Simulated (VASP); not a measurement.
Runs of VASP 6.6.1 on RhN. It takes space group Pm-3m (No. 221, cubic). Conventional cell: a = 2.666 Å, b = 2.666 Å, c = 2.666 Å, α = 90.00°, β = 90.00°, γ = 90.00°. Rh (site symmetry m-3m) has 8 N at 2.31 Å and 6 Rh at 2.67 Å within 3.1 Å. Within 3.1 Å of N (site symmetry m-3m) lie 8 Rh at 2.31 Å and 6 N at 2.67 Å. 

```tsv
spin	fixed moment (μB)	gap on the mesh (eV)	pressure (GPa)	moment (μB)
collinear, zero start	0.0	-	(b)	0.00
off	-	none	-16.1	-
collinear, ferromagnetic start	-	none	18.5	2.00
collinear, ferromagnetic start	4.0	-	(a)	4.00
```

Alike in all rows: task single point; level LDA+U; potentials or basis VASP PAW LDA potentials, release 64 (Rh_pv, N); Rh d U = 8.0 eV; cell as given; k mesh 7 × 7 × 7; cutoff (eV) 600; smearing gaussian 0.05 eV.

Question: Fill in the values left out.

Answer: (a) 31.7; (b) -16.2.

Caveats: the cell stands under tension (at least some runs); the cell stands under pressure (at least some runs); the total moment is fixed, so each spin has its own Fermi level (at least some runs); U without spin polarisation on a metal has little footing (at least some runs); the total moment is fixed, so each spin has its own Fermi level and the state may be an excited one (at least some runs).

A k mesh can miss the band edges, and the runs leave out spin-orbit coupling on Rh.

A gap of «none» marks levels without a gap at the run's occupations.

Run times: 4 timed runs behind this (LDA+U single point; inputs of 2 atoms) took 15 to 23 s of wall time each, on one MPI rank of Intel Xeon (Emerald Rapids). Launch command: `mpirun -np 1 vasp_std > vasp.out`. The hosts were shared, so the times are rough.
